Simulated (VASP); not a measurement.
# Nb (Fm-3m) in VASP: single point with PBE

Aim: the single point of Nb with PBE.

Program: VASP 6.6.1. These are calculated values, not measurements. Logs are shortened: lines on timing, memory, paths and dates and some standing lists are left out, and cuts for length are marked.

**1. The cell of the first run**

It takes space group Fm-3m (No. 225, cubic). Conventional cell: a = 4.218 Å, b = 4.218 Å, c = 4.218 Å, α = 90.00°, β = 90.00°, γ = 90.00°. Nb (site symmetry m-3m) has 12 Nb at 2.98 Å within 3.9 Å.

This isn't the form of Nb at room conditions, which is bcc.

**2. Single point, PBE (18.76 Å³/atom)**

File INCAR:

```
SYSTEM = Nb
  PREC = Accurate
  ENCUT = 500
  EDIFF = 1E-6
  ISMEAR = 0
  SIGMA = 0.05
  LREAL = .False.
  LASPH = .True.
  NELM = 120
  ALGO = Normal
  ISIF = 2
  LWAVE = .False.
  LCHARG = .True.
  GGA = PE
  LELF = .True.
  LVHAR = .True.
  NBANDS = 12
  GGA_COMPAT = .False.
```

File KPOINTS:

```
regular mesh
0
Gamma
  18 18 18
  0 0 0
```

File POSCAR:

```
Nb
1.0
    0.0000000000      2.1088870638      2.1088870638
    2.1088870638      0.0000000000      2.1088870638
    2.1088870638      2.1088870638      0.0000000000
Nb
1
Direct
    0.0000000000      0.0000000000      0.0000000000
```

Potentials or basis: VASP PAW PBE potentials, release 64 (Nb_sv).

Run with:

```sh
$ cat potpaw_PBE.64/Nb_sv/POTCAR > POTCAR
$ mpirun -np 1 vasp_std > vasp.out
```

OUTCAR:

```text
SYSTEM = Nb
   PREC = Accurate
   ENCUT = 500
   EDIFF = 1E-6
   ISMEAR = 0
   LREAL = .False.
   LASPH = .True.
   NELM = 120
   ISIF = 2
   GGA = PE

 ion  position               nearest neighbor table
   1  0.000  0.000  0.000-

  LATTYP: Found a face centered cubic cell.
 ALAT       =     4.2177741276

  Lattice vectors:

 A1 = (   0.0000000000,   2.1088870638,   2.1088870638)
 A2 = (   2.1088870638,   0.0000000000,   2.1088870638)
 A3 = (   2.1088870638,   2.1088870638,   0.0000000000)

Analysis of symmetry for initial positions (statically):
=====================================================================
 Subroutine PRICEL returns:
 Original cell was already a primitive cell.

 Routine SETGRP: Setting up the symmetry group for a
 face centered cubic supercell.

 Subroutine GETGRP returns: Found 48 space group operations
 (whereof 48 operations were pure point group operations)
 out of a pool of 48 trial point group operations.

The static configuration has the point symmetry O_h .

Analysis of symmetry for dynamics (positions and initial velocities):
=====================================================================
 Subroutine PRICEL returns:
 Original cell was already a primitive cell.

 Routine SETGRP: Setting up the symmetry group for a
 face centered cubic supercell.

 Subroutine GETGRP returns: Found 48 space group operations
 (whereof 48 operations were pure point group operations)
 out of a pool of 48 trial point group operations.

The dynamic configuration has the point symmetry O_h .

 Subroutine INISYM returns: Found 48 space group operations
 (whereof 48 operations are pure point group operations),
 and found     1 'primitive' translations

----------------------------------------------------------------------------------------

                                     Primitive cell

  volume of cell :      18.7581

  direct lattice vectors                    reciprocal lattice vectors
     0.000000000  2.108887064  2.108887064    -0.237091881  0.237091881  0.237091881
     2.108887064  0.000000000  2.108887064     0.237091881 -0.237091881  0.237091881
     2.108887064  2.108887064  0.000000000     0.237091881  0.237091881 -0.237091881

  length of vectors
     2.982416687  2.982416687  2.982416687     0.410655183  0.410655183  0.410655183

  position of ions in fractional coordinates (direct lattice)
     0.000000000  0.000000000  0.000000000

  ion indices of the primitive-cell ions
   primitive index   ion index
                 1           1

----------------------------------------------------------------------------------------

 KPOINTS: regular mesh

Automatic generation of k-mesh.
 Grid dimensions read from file:
 generate k-points for:   18   18   18

 Generating k-lattice:

  Cartesian coordinates                     Fractional coordinates (reciprocal lattice)
    -0.013171771  0.013171771  0.013171771     0.055555556  0.000000000  0.000000000
     0.013171771 -0.013171771  0.013171771     0.000000000  0.055555556  0.000000000
     0.013171771  0.013171771 -0.013171771     0.000000000  0.000000000  0.055555556

  Length of vectors
     0.022814177  0.022814177  0.022814177

  Shift w.r.t. Gamma in fractional coordinates (k-lattice)
     0.000000000  0.000000000  0.000000000

 Subroutine IBZKPT returns following result:
 ===========================================

 Found    195 irreducible k-points:

 Following reciprocal coordinates:
            Coordinates               Weight
  0.000000  0.000000  0.000000      1.000000
  0.055556  0.000000  0.000000      8.000000
  0.111111  0.000000  0.000000      8.000000
  0.166667  0.000000  0.000000      8.000000
  0.222222  0.000000  0.000000      8.000000
  0.277778  0.000000  0.000000      8.000000
[... 16 lines left out ...]
 -0.277778  0.055556  0.000000     24.000000
 -0.222222  0.055556  0.000000     24.000000
 [... further k-points ...]
   k-points           NKPTS =    195   k-points in BZ     NKDIM =    195   number of bands    NBANDS=     12
   number of dos      NEDOS =    301   number of ions     NIONS =      1
   total plane-waves  NPLWV =  13824
   dimension x,y,z NGX =    24 NGY =   24 NGZ =   24
   dimension x,y,z NGXF=    48 NGYF=   48 NGZF=   48
   ions per type =               1
   NGX,Y,Z   is equivalent  to a cutoff of  13.38, 13.38, 13.38 a.u.
   NGXF,Y,Z  is equivalent  to a cutoff of  26.76, 26.76, 26.76 a.u.
 SYSTEM =  Nb
   PREC   = accura    normal or accurate (medium, high low for compatibility)
   ISTART =      0    job   : 0-new  1-cont  2-samecut
   ICHARG =      2    charge: 1-file 2-atom 10-const
   ISPIN  =      1    spin polarized calculation?
   LNONCOLLINEAR =      F non collinear calculations
   LSORBIT =      F    spin-orbit coupling
   LASPH  =      T    aspherical Exc in radial PAW
   ENCUT  =  500.0 eV  36.75 Ry    6.06 a.u.   5.44  5.44  5.44*2*pi/ulx,y,z
   NELM   =    120;   NELMIN=  2; NELMDL= -5     # of ELM steps
   EDIFF  = 0.1E-05   stopping-criterion for ELM
   LREAL  =      F    real-space projection
   EDIFFG = 0.1E-04   stopping-criterion for IOM
   NSW    =      0    number of steps for IOM
   IBRION =     -1    ionic relax: 0-MD 1-quasi-New 2-CG
   NFREE  =      0    steps in history (QN), initial steepest desc. (CG)
   ISIF   =      2    stress and relaxation
   ISYM   =      2    0-nonsym 1-usesym 2-fastsym
   POTIM  = 0.5000    time-step for ionic-motion
   TEBEG  =    0.0;   TEEND  =   0.0 temperature during run
   PSTRESS=    0.0 pullay stress
   NELECT =      13.0000    total number of electrons
   NUPDOWN=      -1.0000    fix difference up-down
   EMIN   =  10.00;   EMAX   =-10.00  energy-range for DOS
   EFERMI =   0.00;   METHOD = LEGACY
   ISMEAR =     0;   SIGMA  =   0.05  broadening in eV -4-tet -1-fermi 0-gaus
   EFERMI_NEDOS =   21; number of points for ismear=-14 and -15
   IALGO  =     38    algorithm
   IMIX   =      4    mixing-type and parameters
     AMIX     =   0.40;   BMIX     =  1.00
     AMIX_MAG =   1.60;   BMIX_MAG =  1.00
  volume/ion in A,a.u.               =      18.76       126.59
  Fermi-wavevector in a.u.,A,eV,Ry     =   1.448747  2.737735 28.556841  2.098869
  Thomas-Fermi vector in A             =   2.566553
   LORBIT       =      0    0 simple, 1 ext, 2 COOP (PROOUT), +10 PAW based schemes
   GGA     = PE    functional components
   LHFCALC =     F    Hartree Fock is set to
   AEXX    =    0.0000 exact exchange contribution
   IVDW    =     0    specifies the selected vdW correction
   LEPSILON=     F    determine dielectric tensor
   LRPA    =     F    only Hartree local field effects (RPA)
 non-spin polarized calculation
 Gauss-broadening in eV      SIGMA  =   0.05
  energy-cutoff  :      500.00
  volume of cell :       18.76
 maximum number of plane-waves:       531
 NGX is ok and might be reduce to    24

 number of electron      13.0000001 magnetization

 Free energy of the ion-electron system (eV)
  ---------------------------------------------------
  ext. energy  EPLUGINS =         0.00000000
  ---------------------------------------------------
  free energy    TOTEN  =        -9.89551530 eV

  energy without entropy =       -9.89405885  energy(sigma->0) =       -9.89478708

 E-fermi :  10.9799     XC(G=0): -12.2951

 val. band max:       10.9519411598   @ k =   0.4444   0.3333   0.1111
 cond. band min:      10.9837797053   @ k =   0.0556   0.0000   0.0000
 fundamental gap:      0.0318385455
 Fermi energy:        10.9799080161

 k-point     1 :       0.0000    0.0000    0.0000
  band No.  band energies     occupation
      1     -43.8240      2.00000
      2     -19.2103      2.00000
      3     -19.2103      2.00000
      4     -19.2103      2.00000
      5       4.7454      2.00000
      6      11.0746      0.00737
      7      11.0746      0.00737
      8      11.0746      0.00737
      9      13.6697      0.00000
     10      13.6697      0.00000
     11      22.7928      0.00000
     12      27.5731      0.00000

 k-point     2 :       0.0556    0.0000    0.0000
  band No.  band energies     occupation
      1     -43.8182      2.00000
      2     -19.2485      2.00000
      3     -19.2150      2.00000
      4     -19.2150      2.00000
      5       4.8614      2.00000
      6      10.9838      0.91280
      7      11.1285      0.00003
      8      11.1285      0.00003
      9      13.6216      0.00000
     10      13.6216      0.00000
     11      23.0269      0.00000
     12      27.0592      0.00000

 k-point     3 :       0.1111    0.0000    0.0000
  band No.  band energies     occupation
      1     -43.8017      2.00000
      2     -19.3579      2.00000
      3     -19.2286      2.00000
      4     -19.2286      2.00000
      5       5.1940      2.00000
      6      10.7497      2.00000
      7      11.2684      0.00000
      8      11.2684      0.00000
      9      13.5118      0.00000
     10      13.5118      0.00000
     11      23.6585      0.00000
     12      26.0468      0.00000

 k-point     4 :       0.1667    0.0000    0.0000
  band No.  band energies     occupation
      1     -43.7763      2.00000
      2     -19.5227      2.00000
      3     -19.2493      2.00000
      4     -19.2493      2.00000
      5       5.6965      2.00000
      6      10.4723      2.00000
      7      11.4225      0.00000
      8      11.4225      0.00000
      9      13.4467      0.00000
     10      13.4467      0.00000
     11      24.2575      0.00000
     12      25.3054      0.00000

 k-point     5 :       0.2222    0.0000    0.0000
  band No.  band energies     occupation
      1     -43.7449      2.00000
      2     -19.7207      2.00000
      3     -19.2747      2.00000
      4     -19.2747      2.00000
      5       6.2754      2.00000
      6      10.2868      2.00000
      7      11.4755      0.00000
      8      11.4755      0.00000
      9      13.5736      0.00000
     10      13.5736      0.00000
     11      23.6709      0.00000
     12      25.8433      0.00000
[... 228 lines left out ...]
      1     -43.6438      2.00000
      2     -20.2973      2.00000
      3     -19.3879      2.00000
      4     -19.3481      2.00000
      5       7.2536      2.00000
      6      10.8725      1.99762
      7      11.0656      0.01540
      8      11.5460      0.00000
      9      14.9441      0.00000
     10      15.6640      0.00000
     11      21.7443      0.00000
     12      23.6940      0.00000

 k-point    22 :      -0.3333    0.0556    0.0000
  band No.  band energies     occupation
      1     -43.6669      2.00000
      2     -20.1653      2.00000
      3     -19.3735      2.00000
      4     -19.3251      2.00000
      5       7.2123      2.00000
      6      10.8463      1.99984
      7      11.0719      0.00926
      8      11.2133      0.00000
      9      14.3332      0.00000
     10      15.1791      0.00000
     11      22.2181      0.00000
     12      24.8928      0.00000

 k-point    23 :      -0.2778    0.0556    0.0000
  band No.  band energies     occupation
      1     -43.6969      2.00000
      2     -19.9909      2.00000
      3     -19.3513      2.00000
      4     -19.2983      2.00000
      5       7.0017      2.00000
      6      10.3461      2.00000
      7      11.2589      0.00000
      8      11.3979      0.00000
      9      13.7279      0.00000
     10      14.6154      0.00000
     11      22.8344      0.00000
     12      25.9776      0.00000

 k-point    24 :      -0.2222    0.0556    0.0000
  band No.  band energies     occupation
      1     -43.7299      2.00000
      2     -19.7933      2.00000
      3     -19.3236      2.00000
      4     -19.2708      2.00000
      5       6.5553      2.00000
      6      10.1791      2.00000
      7      11.4235      0.00000
      8      11.5434      0.00000
      9      13.2695      0.00000
     10      14.1173      0.00000
     11      23.5889      0.00000
     12      26.1205      0.00000

 [... further k-points ...]

------------------------ aborting loop because EDIFF is reached ----------------------------------------

  FORCE on cell =-STRESS in cart. coord.  units (eV):
  Direction    XX          YY          ZZ          XY          YZ          ZX
  --------------------------------------------------------------------------------------
  -------------------------------------------------------------------------------------
  Total       -0.0376879     -0.0376879     -0.0376879      0.0000000     -0.0000000      0.0000000
  in kB       -3.2190130     -3.2190130     -3.2190130      0.0000000     -0.0000000      0.0000000
  external PRESSURE =      -3.2190130 kB  Pullay stress =       0.0000000 kB

 VOLUME and BASIS-vectors are now :
 -----------------------------------------------------------------------------
  energy-cutoff  :      500.00
  volume of cell :       18.76
      direct lattice vectors                 reciprocal lattice vectors
     0.000000000  2.108887064  2.108887064    -0.237091881  0.237091881  0.237091881
     2.108887064  0.000000000  2.108887064     0.237091881 -0.237091881  0.237091881
     2.108887064  2.108887064  0.000000000     0.237091881  0.237091881 -0.237091881

 POSITION                                       TOTAL-FORCE (eV/Angst)
 -----------------------------------------------------------------------------------
      0.00000      0.00000      0.00000         0.000000      0.000000      0.000000
 -----------------------------------------------------------------------------------
    total drift:                                0.000000      0.000000     -0.000000

  FREE ENERGIE OF THE ION-ELECTRON SYSTEM (eV)
  ---------------------------------------------------
  free  energy   TOTEN  =        -9.8955152980 eV

  energy  without entropy=       -9.8940588548  energy(sigma->0) =       -9.89478708
```

It took 35 s on 1 thread of Intel Xeon 8481C, shared host; peak memory 0.17 GiB.

What came out:

| Quantity | Value |
| --- | --- |
| Free energy | -9.8955 eV |
| Pressure | -0.3 GPa |
| Band gap on the k mesh | zero (an odd number of electrons rules out a gap without spin polarisation) |

The gap in the log of VASP goes by the Fermi energy; the results here count the filled bands.